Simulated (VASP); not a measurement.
Al2Au: single point with LDA

The system is Al2Au.

```
Al Au
1.0
     0.00000    2.97816    2.97816
     2.97816    0.00000    2.97816
     2.97816    2.97816    0.00000
Al Au
2 1
Direct
  0.25000 0.25000 0.25000
  0.75000 0.75000 0.75000
  0.00000 0.00000 0.00000
```

```
Program                : VASP 6.6.1
Task                   : single point
Functional             : LDA
Potentials or basis    : VASP PAW LDA potentials, release 64 (Al, Au)
Cutoff                 : 500 eV
k mesh                 : 12 × 12 × 12
Occupations            : fermi-dirac, width 0.15 eV
Spin                   : no spin polarisation
Dipole correction      : no
Further INCAR settings : ALGO = Normal; EDIFF = 1e-06; NBANDS = 16
```

```
Pressure               : 0.2 GPa
Band gap on the k mesh : zero (an odd number of electrons rules out a gap without spin polarisation)
```

Levels at points of the mesh, in eV from the Fermi level:
| k point | band 7 | band 8 | band 9 | band 10 | band 11 | band 12 |
| --- | --- | --- | --- | --- | --- | --- |
| (0.00, 0.00, 0.00) | 2.24 | 2.93 | 2.93 | 2.93 | 3.98 | 3.98 |
| (0.50, 0.00, 0.00) | -5.59 | 0.32 | 0.32 | 3.24 | 3.67 | 3.87 |
| (0.50, 0.50, 0.00) | -5.15 | -2.18 | -2.18 | 1.32 | 2.07 | 7.66 |

Run time: 62 s on 1 thread of Intel Xeon 8481C, on a shared host, peak memory 0.19 GiB.

Caveat: spin-orbit coupling is left out, which moves the levels of the heavy elements.
